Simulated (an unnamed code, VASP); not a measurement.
## BaH2: VASP beside the unnamed code

```xyz
12
Lattice="6.7920 0.0000 0.0000 0.0000 4.1680 0.0000 0.0000 0.0000 7.8580" Properties=species:S:1:pos:R:3 pbc="T T T"
Ba    5.0269    3.0893    0.9016
Ba    5.1712    1.0517    4.8370
Ba    1.6915    3.0793    3.0370
Ba    1.7081    1.0377    6.9973
H     2.4133    3.0766    0.6718
H     0.9923    1.0255    4.6434
H     5.8424    3.1382    3.2477
H     4.3865    1.0652    7.2171
H     6.4999    3.1307    6.4944
H     3.6625    1.0545    2.5602
H     3.0957    3.1603    5.3016
H     0.3242    1.0468    1.3743
```

Change from the starting cell: atoms moved at random, drawn with an rms of 0.05 Å.

Alike in both runs: task single point; functional PBEsol; k mesh 4 × 7 × 4; occupations fermi-dirac, width 0.05 eV; no spin polarisation.

|  | VASP | unnamed code |
| --- | --- | --- |
| version | VASP 6.6.1 | unnamed code |
| potentials or method | VASP PAW PBE potentials, release 64 (Ba_sv, H) | unnamed-code PAW |
| plane-wave cutoff (eV) | 520 | 420 |
| valence electrons in the cell | 48 | 48 |

|  | VASP | unnamed code | unnamed code less VASP |
| --- | --- | --- | --- |
| gap on the k mesh at the Fermi level (eV) | 2.75 | 2.76 | +0.013 |
| least direct gap on the mesh (eV) | 3.19 | 3.18 | -0.005 |
| pressure (GPa) | -0.9 | -1.3 | -0.43 |
| traceless stress, the component that is largest in VASP (GPa) | 0.99 | 0.90 | -0.082 |
| rms of the force components (eV/Å) | 0.179 | 0.172 | -0.0070 |

VASP's potentials were made for PBE, not for PBEsol. Atom by atom the forces differ by 0.008 eV/Å (rms over components).

Spin-orbit coupling is off throughout. Noted on the unnamed code's run: odd divisions of the mesh miss points on the zone boundary, where band edges often lie, so the gap on the mesh can be too wide.

Cost of the runs:

- unnamed code: 10 s of wall time on 4 threads of an Arm Neoverse V2, started by `dft run input.yaml --threads 4 --pin off --max-ram 11264MiB --backend cpu --events-out ev --progress --plain --runs-dir out`.

Each run was timed once on a host shared with other jobs, which can slow it. A run may also have computed things that aren't shown. The unnamed code was a development build. These times show the scale of the cost.
